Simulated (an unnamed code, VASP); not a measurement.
## One calculation of WS2, two programs

```
S W
1.0
     3.13074    0.00000    0.00000
    -1.56537    2.71130    0.00000
     0.00000    0.00000   24.54000
S W
2 1
Direct
  0.66667 0.33333 0.31225
  0.66667 0.33333 0.44022
  0.33333 0.66667 0.37622
```

Alike in both runs: task single point; functional PBEsol; dispersion D4; k mesh 12 × 12 × 1; occupations gaussian, width 0.04 eV; no spin polarisation.

```csv
,VASP,unnamed code
version,VASP 6.6.1,unnamed code
potentials or method,"VASP PAW PBE potentials, release 64 (S, W_sv), cutoff 400 eV","scalar-relativistic, plane waves, PAW"
valence electrons in the cell,26,26
```

|  | VASP | unnamed code | unnamed code less VASP |
| --- | --- | --- | --- |
| gap on the k mesh at the Fermi level (eV) | 2.00 | 2.00 | 0.000 |
| least direct gap on the mesh (eV) | 2.01 | 2.00 | -0.004 |
| rms of the force components (eV/Å) | 0.011 | 0.005 | -0.0068 |

VASP's potentials were made for PBE, not for PBEsol, and the unnamed code warns of the same on its side.

Neither program's run includes spin-orbit coupling.

Time and hardware:

- unnamed code: 5 s of wall time on 2 threads of an Intel Xeon Platinum 8259CL (Skylake/Cascade Lake), started by `dft run input.yaml --threads 2 --pin off --max-ram 5120MiB --backend cpu --events-out ev --progress --plain --runs-dir out`.

Each time is that of a single run on a host shared with other jobs, which can slow it. A run may also have computed things that aren't shown. The unnamed code was a development build. These times show the scale of the cost.
